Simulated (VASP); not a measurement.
Here is a VASP 6.6.1 calculation.

Contents of INCAR:

```
SYSTEM = C
PREC = Accurate ; ENCUT = 600
EDIFF = 1E-6 ; ISMEAR = 0
SIGMA = 0.02 ; LREAL = .False.
LASPH = .True. ; NELM = 120
ALGO = Normal ; ISIF = 2
LWAVE = .False. ; LCHARG = .False.
GGA = PS ; NBANDS = 11
GGA_COMPAT = .False.
```

File KPOINTS:

```
regular mesh
0
Gamma
  9 9 9
  0 0 0
```

File POSCAR:

```
C
1.0
    0.0204537212      1.7706338013      1.7706338013
    1.7706338013      0.0204537212      1.7706338013
    1.7706338013      1.7706338013      0.0204537212
C
2
Direct
    0.0001920955      0.0001920955      0.0001920955
    0.2498079045      0.2498079045      0.2498079045
```

Potentials or basis: VASP PAW PBE potentials, release 64 (C).

Launch:

```bash
$ cat potpaw_PBE.64/C/POTCAR > POTCAR
$ mpirun -np 1 vasp_std > vasp.out
```

**Question.** Estimate the pressure.

**Answer.** 14.0 GPa.

**Question.** Predict the largest force.

**Answer.** 0.006 eV/Å.

**Question.** Predict the band gap on the k mesh.

**Answer.** 4.09 eV (least direct gap 5.27 eV).

Forces on the atoms (eV/Å):
```
C    0.004  0.004  0.004
C   -0.004 -0.004 -0.004
```

Caveat: the cell differs from its parent crystal (strained cell); the cell stands under pressure; the PAW data sets were made with another functional, which shifts forces and pressure a little. A k mesh can miss the band edges.

Time and hardware: the PBEsol single point behind this (2 atoms in its input) took 14 s of wall time on one MPI rank of Intel Xeon 8259CL. The host was shared, so the time is rough.
